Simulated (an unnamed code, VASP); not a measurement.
**NiO: VASP beside the unnamed code**

```
Ni O
1.0
     0.00000    2.09932    2.09932
     2.09932    0.00000    2.09932
     4.19864    4.19864    0.00000
Ni O
2 2
Cartesian
  0.0000 0.0000 0.0000
  2.0993 2.0993 0.0000
  2.0993 2.0993 2.0993
  4.1986 4.1986 2.0993
```

Alike in both runs: task single point; functional PBE; k mesh 8 × 8 × 4; occupations fermi-dirac, width 0.05 eV; collinear spin; Hubbard terms Ni d U = 6.9 eV.

|  | VASP | unnamed code |
| --- | --- | --- |
| version | VASP 6.6.1 | unnamed code |
| potentials or method | VASP PAW PBE potentials, release 64 (Ni, O) | PAW, plane waves, scalar-relativistic |
| plane-wave cutoff (eV) | 520 | 420 |
| valence electrons in the cell | 32 | 48 |

|  | VASP | unnamed code | unnamed code less VASP |
| --- | --- | --- | --- |
| pressure (GPa) | -6.3 | 8.2 | +14.50 |
| traceless stress, the component that is largest in VASP (GPa) | 0.02 | -0.08 | -0.102 |
| net moment per atom (μB) | 0.47 | 0.00 | -0.473 |
| size of the moment on the site where the two differ most (μB) | 0.07 | 1.69 | +1.622 |

The net moments are unlike, so the other rows may belong to different states. Site moments also hang on the region over which each program counts them. The programs project onto different local orbitals, so the same U acts differently, and such runs can settle in different states. VASP's potentials hold 32 valence electrons a cell and the unnamed code's 48, so a difference there can come from the potentials and not from the codes. The unnamed code's warnings: seeded moment not kept.
